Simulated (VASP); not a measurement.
# Na2S in VASP: a series of runs

The runs below take Na2S through single point, with PBEsol, PBE, PBE+D3(BJ).

Program: VASP 6.6.1. These are calculated values, not measurements. Logs are shortened: lines on timing, memory, paths and dates and some standing lists are left out, and cuts for length are marked.

### Step 1. The cell of the first run

It takes space group Imm2 (No. 44, orthorhombic). Conventional cell: a = 4.629 Å, b = 4.629 Å, c = 6.482 Å, α = 90.00°, β = 90.00°, γ = 90.00°. S (site symmetry mm2) has 8 Na at 2.80 to 2.85 Å within 3.7 Å. Na (site symmetry mm2) has 4 S at 2.83 Å and 6 Na at 3.19 to 3.29 Å within 3.7 Å. Na (site symmetry mm2) has 4 S at 2.80 to 2.85 Å and 6 Na at 3.19 to 3.29 Å within 3.7 Å.

### Step 2. Single point, PBEsol (last atom moved by 0.05 Å along z, cell strained by -1.0% along z)

File INCAR:

```
SYSTEM = Na2S
GGA = PS
ISMEAR = 0
SIGMA = 0.03
LWAVE = .FALSE.
LCHARG = .FALSE.
ISIF = 2
PREC = Accurate
LASPH = .TRUE.
LREAL = .FALSE.
ALGO = Normal
EDIFF = 1E-8
NELM = 120
GGA_COMPAT = .FALSE.
ENCUT = 690
EFERMI = MIDGAP
NBANDS = 32
```

File KPOINTS:

```
Automatic mesh
0
Gamma
  12 12 12
  0 0 0
```

File POSCAR:

```
Na2S
1.0
    0.0000000000      3.2735000000      3.2407650000
    3.2735000000      0.0000000000      3.2407650000
    3.2735000000      3.2735000000      0.0000000000
S Na
1 2
Direct
    0.0000000000      0.0000000000      0.0000000000
    0.7500000000      0.7500000000      0.7500000000
    0.2576370900      0.2576370900      0.2423629100
```

Potentials or basis: VASP PAW PBE potentials, release 64 (S, Na_pv).

Started as:

```console
$ cat potpaw_PBE.64/S/POTCAR potpaw_PBE.64/Na_pv/POTCAR > POTCAR
$ mpirun -np 1 vasp_std > vasp.out
```

OUTCAR:

```text
SYSTEM = Na2S
   GGA = PS
   ISMEAR = 0
   ISIF = 2
   PREC = Accurate
   LASPH = .TRUE.
   LREAL = .FALSE.
   EDIFF = 1E-8
   NELM = 120
   ENCUT = 690
   EFERMI = MIDGAP

 ion  position               nearest neighbor table
   1  0.000  0.000  0.000-
   2  0.750  0.750  0.750-
   3  0.258  0.258  0.242-

  LATTYP: Found a body centered tetragonal cell.
 ALAT       =     4.6294280964
 C/A-ratio  =     1.4000714267

  Lattice vectors:

 A1 = (   0.0000000000,  -3.2735000000,  -3.2407650000)
 A2 = (   0.0000000000,   3.2735000000,  -3.2407650000)
 A3 = (   3.2735000000,   0.0000000000,   3.2407650000)

Analysis of symmetry for initial positions (statically):
=====================================================================
 Subroutine PRICEL returns:
 Original cell was already a primitive cell.

 Routine SETGRP: Setting up the symmetry group for a
 body centered tetragonal supercell.

 Subroutine GETGRP returns: Found  4 space group operations
 (whereof  4 operations were pure point group operations)
 out of a pool of 16 trial point group operations.

The static configuration has the point symmetry C_2v.

Analysis of symmetry for dynamics (positions and initial velocities):
=====================================================================
 Subroutine PRICEL returns:
 Original cell was already a primitive cell.

 Routine SETGRP: Setting up the symmetry group for a
 body centered tetragonal supercell.

 Subroutine GETGRP returns: Found  4 space group operations
 (whereof  4 operations were pure point group operations)
 out of a pool of 16 trial point group operations.

The dynamic configuration has the point symmetry C_2v.

 Subroutine INISYM returns: Found  4 space group operations
 (whereof  4 operations are pure point group operations),
 and found     1 'primitive' translations

----------------------------------------------------------------------------------------

                                     Primitive cell

  volume of cell :      69.4548

  direct lattice vectors                    reciprocal lattice vectors
     0.000000000  3.273500000  3.240765000    -0.152741714  0.152741714  0.154284559
     3.273500000  0.000000000  3.240765000     0.152741714 -0.152741714  0.154284559
     3.273500000  3.273500000  0.000000000     0.152741714  0.152741714 -0.154284559

  length of vectors
     4.606339114  4.606339114  4.629428096     0.265450160  0.265450160  0.265450160

  position of ions in fractional coordinates (direct lattice)
     0.000000000  0.000000000  0.000000000
     0.750000000  0.750000000  0.750000000
     0.257637090  0.257637090  0.242362910

  ion indices of the primitive-cell ions
   primitive index   ion index
                 1           1
                 2           2
                 3           3

----------------------------------------------------------------------------------------

 KPOINTS: Automatic mesh

Automatic generation of k-mesh.
 Grid dimensions read from file:
 generate k-points for:   12   12   12

 Generating k-lattice:

  Cartesian coordinates                     Fractional coordinates (reciprocal lattice)
    -0.012728476  0.012728476  0.012857047     0.083333333  0.000000000  0.000000000
     0.012728476 -0.012728476  0.012857047     0.000000000  0.083333333  0.000000000
     0.012728476  0.012728476 -0.012857047     0.000000000  0.000000000  0.083333333

  Length of vectors
     0.022120847  0.022120847  0.022120847

  Shift w.r.t. Gamma in fractional coordinates (k-lattice)
     0.000000000  0.000000000  0.000000000

 Subroutine IBZKPT returns following result:
 ===========================================

 Found    280 irreducible k-points:

 Following reciprocal coordinates:
            Coordinates               Weight
  0.000000  0.000000  0.000000      1.000000
  0.083333  0.000000  0.000000      4.000000
  0.000000  0.000000 -0.083333      4.000000
  0.166667  0.000000  0.000000      4.000000
  0.000000  0.000000 -0.166667      4.000000
  0.250000  0.000000  0.000000      4.000000
[... 16 lines left out ...]
  0.500000  0.083333  0.000000      4.000000
  0.083333  0.083333 -0.416667      4.000000
 [... further k-points ...]
   k-points           NKPTS =    280   k-points in BZ     NKDIM =    280   number of bands    NBANDS=     32
   number of dos      NEDOS =    301   number of ions     NIONS =      3
   total plane-waves  NPLWV =  64000
   dimension x,y,z NGX =    40 NGY =   40 NGZ =   40
   dimension x,y,z NGXF=    80 NGYF=   80 NGZF=   80
   ions per type =               1   2
   NGX,Y,Z   is equivalent  to a cutoff of  14.44, 14.44, 14.36 a.u.
   NGXF,Y,Z  is equivalent  to a cutoff of  28.87, 28.87, 28.73 a.u.
 SYSTEM =  Na2S
   PREC   = accura    normal or accurate (medium, high low for compatibility)
   ISTART =      0    job   : 0-new  1-cont  2-samecut
   ICHARG =      2    charge: 1-file 2-atom 10-const
   ISPIN  =      1    spin polarized calculation?
[... 40 lines left out ...]

   OMEGAMAX=  -1.0    maximum frequency
 non-spin polarized calculation
 Gauss-broadening in eV      SIGMA  =   0.03
  energy-cutoff  :      690.00
  volume of cell :       69.45
 maximum number of plane-waves:      2872
   NGX = 19   NGY = 19   NGZ = 19

 number of electron      19.9999998 magnetization

 Free energy of the ion-electron system (eV)
  ---------------------------------------------------
  ext. energy  EPLUGINS =         0.00000000
  ---------------------------------------------------
  free energy    TOTEN  =       -10.37272280 eV

  energy without entropy =      -10.37272280  energy(sigma->0) =      -10.37272280

 E-fermi :   1.3432     XC(G=0):  -7.9813

 val. band max:        0.1550984173   @ k =   0.0000   0.0000   0.0000
 cond. band min:       2.5312160254   @ k =   0.0000   0.0000   0.0000
 fundamental gap:      2.3761176082
 Fermi energy:         1.3431572213

 k-point     1 :       0.0000    0.0000    0.0000
  band No.  band energies     occupation
      1     -21.9165      2.00000
      2     -21.9090      2.00000
      3     -21.9058      2.00000
      4     -21.8551      2.00000
      5     -21.8542      2.00000
      6     -21.8522      2.00000
[... 14 lines left out ...]
     21      14.2913      0.00000
     22      19.3752      0.00000

 k-point     2 :       0.0833    0.0000    0.0000
  band No.  band energies     occupation
      1     -21.9157      2.00000
      2     -21.9082      2.00000
      3     -21.9051      2.00000
      4     -21.8561      2.00000
      5     -21.8555      2.00000
      6     -21.8534      2.00000
[... 14 lines left out ...]
     21      14.7274      0.00000
     22      18.3829      0.00000

 k-point     3 :       0.0000    0.0000   -0.0833
  band No.  band energies     occupation
      1     -21.9157      2.00000
      2     -21.9083      2.00000
      3     -21.9049      2.00000
      4     -21.8564      2.00000
      5     -21.8554      2.00000
      6     -21.8532      2.00000
[... 14 lines left out ...]
     21      14.7234      0.00000
     22      18.3747      0.00000

 k-point     4 :       0.1667    0.0000    0.0000
  band No.  band energies     occupation
      1     -21.9132      2.00000
      2     -21.9057      2.00000
      3     -21.9032      2.00000
      4     -21.8594      2.00000
      5     -21.8589      2.00000
      6     -21.8568      2.00000
[... 14 lines left out ...]
     21      15.7247      0.00000
     22      17.0982      0.00000

 k-point     5 :       0.0000    0.0000   -0.1667
  band No.  band energies     occupation
      1     -21.9132      2.00000
      2     -21.9063      2.00000
      3     -21.9024      2.00000
      4     -21.8605      2.00000
      5     -21.8586      2.00000
      6     -21.8560      2.00000
[... 417 lines left out ...]
 k-point    22 :       0.0833    0.0833   -0.3333
  band No.  band energies     occupation
      1     -21.9025      2.00000
      2     -21.8962      2.00000
      3     -21.8959      2.00000
      4     -21.8806      2.00000
      5     -21.8694      2.00000
      6     -21.8638      2.00000
[... 14 lines left out ...]
     21      15.9790      0.00000
     22      16.5800      0.00000

 k-point    23 :       0.5000    0.0833    0.0000
  band No.  band energies     occupation
      1     -21.9037      2.00000
      2     -21.8936      2.00000
      3     -21.8929      2.00000
      4     -21.8758      2.00000
      5     -21.8734      2.00000
      6     -21.8713      2.00000
[... 14 lines left out ...]
     21      17.2763      0.00000
     22      17.8572      0.00000

 k-point    24 :       0.0833    0.0833   -0.4167
  band No.  band energies     occupation
      1     -21.9038      2.00000
      2     -21.8962      2.00000
      3     -21.8900      2.00000
      4     -21.8763      2.00000
      5     -21.8739      2.00000
      6     -21.8701      2.00000
[... 14 lines left out ...]
     21      17.2761      0.00000
     22      17.8257      0.00000

 [... further k-points ...]

 [bands above 22 left out]

------------------------ aborting loop because EDIFF is reached ----------------------------------------

  FORCE on cell =-STRESS in cart. coord.  units (eV):
  Direction    XX          YY          ZZ          XY          YZ          ZX
  --------------------------------------------------------------------------------------
  -------------------------------------------------------------------------------------
  Total       -0.1658531     -0.1658531      0.0032359     -0.0662329      0.0000000      0.0000000
  in kB       -3.8258843     -3.8258843      0.0746456     -1.5278556      0.0000000      0.0000000
  external PRESSURE =      -2.5257077 kB  Pullay stress =       0.0000000 kB

 VOLUME and BASIS-vectors are now :
 -----------------------------------------------------------------------------
  energy-cutoff  :      690.00
  volume of cell :       69.45
      direct lattice vectors                 reciprocal lattice vectors
     0.000000000  3.273500000  3.240765000    -0.152741714  0.152741714  0.154284559
     3.273500000  0.000000000  3.240765000     0.152741714 -0.152741714  0.154284559
     3.273500000  3.273500000  0.000000000     0.152741714  0.152741714 -0.154284559

 POSITION                                       TOTAL-FORCE (eV/Angst)
 -----------------------------------------------------------------------------------
      0.00000      0.00000      0.00000         0.000000      0.000000      0.069586
      4.91025      4.91025      4.86115        -0.000000     -0.000000      0.040471
      1.63675      1.63675      1.66988        -0.000000     -0.000000     -0.110057
 -----------------------------------------------------------------------------------
    total drift:                                0.000000      0.000000     -0.000240

  FREE ENERGIE OF THE ION-ELECTRON SYSTEM (eV)
  ---------------------------------------------------
  free  energy   TOTEN  =       -10.3727228021 eV

  energy  without entropy=      -10.3727228021  energy(sigma->0) =      -10.37272280
```

Wall time 5.4 min (1 thread of Intel Xeon 6975P-C (Granite Rapids), shared host); peak memory 0.71 GiB.

Results:

```
Free energy            : -10.3727 eV
Pressure               : -0.3 GPa
Largest force          : 0.110 eV/Å
Band gap on the k mesh : 2.38 eV
```

Forces on the atoms (eV/Å):
```
S    0.000  0.000  0.070
Na   0.000  0.000  0.040
Na   0.000  0.000 -0.110
```

Caveat: the cell differs from its parent crystal (last atom moved by 0.05 Å along z, cell strained by -1.0% along z); the PAW data sets were made with another functional, which shifts forces and pressure a little.

### Step 3. Single point, PBE

This run uses another cell than the first one, of 23.39 Å³/atom.

File INCAR:

```
SYSTEM = Na2S
PREC     = Accurate       ! precision mode
ENCUT    = 500            ! plane-wave cutoff, eV
EDIFF    = 1E-6           ! SCF threshold, eV
ISMEAR   = -1             ! smearing method
SIGMA    = 0.05           ! smearing width, eV
LREAL    = .FALSE.        ! projectors in reciprocal space
LASPH    = .TRUE.         ! aspherical terms in the spheres
NELM     = 120            ! most SCF steps
ALGO     = Normal         ! electronic algorithm
ISIF     = 2              ! what is computed and relaxed
LWAVE    = .FALSE.        ! write WAVECAR
LCHARG   = .FALSE.        ! write CHGCAR
GGA      = PE             ! functional
NBANDS   = 17             ! bands
GGA_COMPAT= .FALSE.
```

File KPOINTS:

```
Automatic mesh
0
G
  6 6 6
  0 0 0
```

File POSCAR:

```
Na2S
1.0
    0.0000000000      3.2735000000      3.2735000000
    3.2735000000      0.0000000000      3.2735000000
    3.2735000000      3.2735000000      0.0000000000
S Na
1 2
Direct
    0.0000000000      0.0000000000      0.0000000000
    0.7500000000      0.7500000000      0.7500000000
    0.2500000000      0.2500000000      0.2500000000
```

Potentials or basis: VASP PAW PBE potentials, release 64 (S, Na_pv).

Started as:

```console
$ cat potpaw_PBE.64/S/POTCAR potpaw_PBE.64/Na_pv/POTCAR > POTCAR
$ mpirun -np 1 vasp_std > vasp.out
```

It took 11 s on 1 thread of Intel Xeon 6975P-C (Granite Rapids), shared host; peak memory 0.19 GiB.

Results (log left out):

* Free energy: -9.9753 eV
* Pressure: 0.3 GPa
* Band gap on the k mesh: 2.48 eV

Levels at points of the mesh, in eV from the valence-band top:
```csv
k point,band 7,band 8,band 9,band 10,band 11,band 12,band 13,band 14
"(0.00, 0.00, 0.00)",-10.14,0.00,0.00,0.00,2.48,7.73,7.73,7.73
"(0.50, 0.00, 0.00)",-9.89,-1.64,-0.13,-0.13,4.78,6.44,7.14,7.14
"(0.50, 0.50, 0.00)",-9.82,-1.46,-0.46,-0.46,3.85,6.00,8.43,9.75
```

### Step 4. Single point, PBE+D3(BJ)

This run uses another cell than the first one, of 22.23 Å³/atom.

File INCAR:

```
SYSTEM = Na2S
ALGO     = Normal         ! electronic algorithm
EDIFF    = 1E-6           ! SCF threshold, eV
ENCUT    = 500            ! plane-wave cutoff, eV
GGA      = PE             ! functional
GGA_COMPAT= .FALSE.      
ISIF     = 2              ! what is computed and relaxed
ISMEAR   = -1             ! smearing method
IVDW     = 12             ! dispersion correction
LASPH    = .TRUE.         ! aspherical terms in the spheres
LCHARG   = .TRUE.         ! write CHGCAR
LELF     = .TRUE.         ! ELF
LREAL    = .FALSE.        ! projectors in reciprocal space
LVHAR    = .TRUE.       
LWAVE    = .FALSE.        ! write WAVECAR
NBANDS   = 17             ! bands
NELM     = 120            ! most SCF steps
PREC     = Accurate       ! precision mode
SIGMA    = 0.05           ! smearing width, eV
```

File KPOINTS:

```
k-points
0
G
  7 7 7
  0 0 0
```

File POSCAR:

```
Na2S
1.0
    0.0000000000      3.2187686048      3.2187686048
    3.2187686048      0.0000000000      3.2187686048
    3.2187686048      3.2187686048      0.0000000000
S Na
1 2
Direct
    0.0000000000      0.0000000000      0.0000000000
    0.7500000000      0.7500000000      0.7500000000
    0.2500000000      0.2500000000      0.2500000000
```

Started as:

```console
$ cat potpaw_PBE.64/S/POTCAR potpaw_PBE.64/Na_pv/POTCAR > POTCAR
$ mpirun -np 1 vasp_std > vasp.out
```

Wall time 13 s (1 thread of Intel Xeon 6975P-C (Granite Rapids), shared host); peak memory 0.2 GiB.

Results (log left out):

```
Free energy                : -10.6927 eV
Pressure                   : 0.1 GPa
Band gap on the k mesh     : 2.65 eV
Dispersion energy per atom : -0.247 eV
```

Levels at points of the mesh, in eV from the valence-band top:
```csv
k point,band 6,band 7,band 8,band 9,band 10,band 11,band 12,band 13,band 14,band 15
"(0.00, 0.00, 0.00)",-22.08,-10.21,0.00,0.00,0.00,2.65,7.91,7.91,7.91,9.47
```

### Step 5. Single point, PBE+D3(BJ)

This run uses another cell than the first one, of 22.39 Å³/atom.

File INCAR:

```
ALGO = Normal ; EDIFF = 1E-6
ENCUT = 500 ; GGA = PE
GGA_COMPAT = False ; ISIF = 2
ISMEAR = -1 ; IVDW = 12
LASPH = True ; LCHARG = False
LREAL = False ; LWAVE = False
NBANDS = 17 ; NELM = 120
PREC = Accurate ; SIGMA = 0.05
```

File KPOINTS:

```
k-points
0
Gamma
  7 7 7
```

File POSCAR:

```
Na2S
1.0
    0.0000000000      3.2264856845      3.2264856845
    3.2264856845      0.0000000000      3.2264856845
    3.2264856845      3.2264856845      0.0000000000
S Na
1 2
Direct
    0.0000000000      0.0000000000      0.0000000000
    0.7500000000      0.7500000000      0.7500000000
    0.2500000000      0.2500000000      0.2500000000
```

Started as:

```console
$ cat potpaw_PBE.64/S/POTCAR potpaw_PBE.64/Na_pv/POTCAR > POTCAR
$ mpirun -np 1 vasp_std > vasp.out
```

It took 12 s on 1 thread of Intel Xeon 6975P-C (Granite Rapids), shared host; peak memory 0.2 GiB.

It converged, with:

* Free energy: -10.6927 eV
* Pressure: -0.2 GPa
* Band gap on the k mesh: 2.62 eV
* Dispersion energy per atom: -0.245 eV

Levels at points of the mesh, in eV from the valence-band top:
```
           k point  band 6  band 7  band 8  band 9  band 10  band 11  band 12  band 13  band 14  band 15
(0.00, 0.00, 0.00)  -22.10  -10.20    0.00    0.00     0.00     2.62     7.88     7.88     7.88     9.45
```

Caveat: three body term missing.

### Step 6. Single point, PBE+D3(BJ)

This run uses another cell than the first one, of 23.39 Å³/atom.

File INCAR:

```
SYSTEM = Na2S
PREC = Accurate ; ENCUT = 500
EDIFF = 1E-6 ; ISMEAR = -1
SIGMA = 0.05 ; LREAL = .False.
LASPH = .True. ; NELM = 120
ALGO = Normal ; ISIF = 2
LWAVE = .False. ; LCHARG = .True.
GGA = PE ; IVDW = 12
LELF = .True. ; LVHAR = .True.
NBANDS = 17 ; GGA_COMPAT = .False.
```

File KPOINTS:

```
Automatic mesh
0
Gamma
  7 7 7
  0 0 0
```

File POSCAR:

```
Na2S
1.0
    0.0000000000      3.2735000000      3.2735000000
    3.2735000000      0.0000000000      3.2735000000
    3.2735000000      3.2735000000      0.0000000000
S Na
1 2
Direct
    0.0000000000      0.0000000000      0.0000000000
    0.7500000000      0.7500000000      0.7500000000
    0.2500000000      0.2500000000      0.2500000000
```

Potentials or basis: VASP PAW PBE potentials, release 64 (S, Na_pv).

Started as:

```console
$ cat potpaw_PBE.64/S/POTCAR potpaw_PBE.64/Na_pv/POTCAR > POTCAR
$ mpirun -np 1 vasp_std > vasp.out
```

Run time: 17 s. Hardware: 1 thread of Intel Xeon 6975P-C (Granite Rapids), shared host; peak memory 0.2 GiB.

Results (log left out):

```
Free energy                : -10.6783 eV
Pressure                   : -1.4 GPa
Band gap on the k mesh     : 2.48 eV
Dispersion energy per atom : -0.234 eV
```

Levels at points of the mesh, in eV from the valence-band top:
| k point | band 8 | band 9 | band 10 | band 11 | band 12 | band 13 |
| --- | --- | --- | --- | --- | --- | --- |
| (0.00, 0.00, 0.00) | 0.00 | 0.00 | 0.00 | 2.48 | 7.73 | 7.73 |

Caveat: three body term missing. PBE gaps usually lie below the measured ones, often by a third to a half.

### Step 7. The runs side by side

```tsv
level	cell	k mesh	cutoff (eV)	smearing	tolerance level	purpose	dipole correction	gap on the mesh (eV)	pressure (GPa)
PBEsol	a = 4.606, b = 4.606, c = 4.629 Å, angles 59.8, 59.8, 60.3°, 3 atoms, atomic positions A	12 × 12 × 12	690	gaussian 0.03 eV	standard	energy	-	2.38	-0.3
PBE	a = 4.629 Å, angles 60.0°, 3 atoms, atomic positions B	6 × 6 × 6	500	fermi-dirac 0.05 eV	-	-	no	2.48	0.3
PBE+D3(BJ)	a = 4.552 Å, angles 60.0°, 3 atoms, atomic positions B	7 × 7 × 7	500	fermi-dirac 0.05 eV	-	-	no	2.65	0.1
PBE+D3(BJ)	a = 4.563 Å, angles 60.0°, 3 atoms, atomic positions B	7 × 7 × 7	500	fermi-dirac 0.05 eV	-	-	no	2.62	-0.2
PBE+D3(BJ)	a = 4.629 Å, angles 60.0°, 3 atoms, atomic positions B	7 × 7 × 7	500	fermi-dirac 0.05 eV	-	-	no	2.48	-1.4
```

Alike in all rows: task single point; potentials or basis VASP PAW PBE potentials, release 64 (S, Na_pv); no spin polarisation.

Caveats: three body term missing (at least some runs); the PAW data sets were made with another functional, which shifts forces and pressure a little (at least some runs).

Total energies depend on the potentials used, so only differences within one code and one set of settings carry meaning.
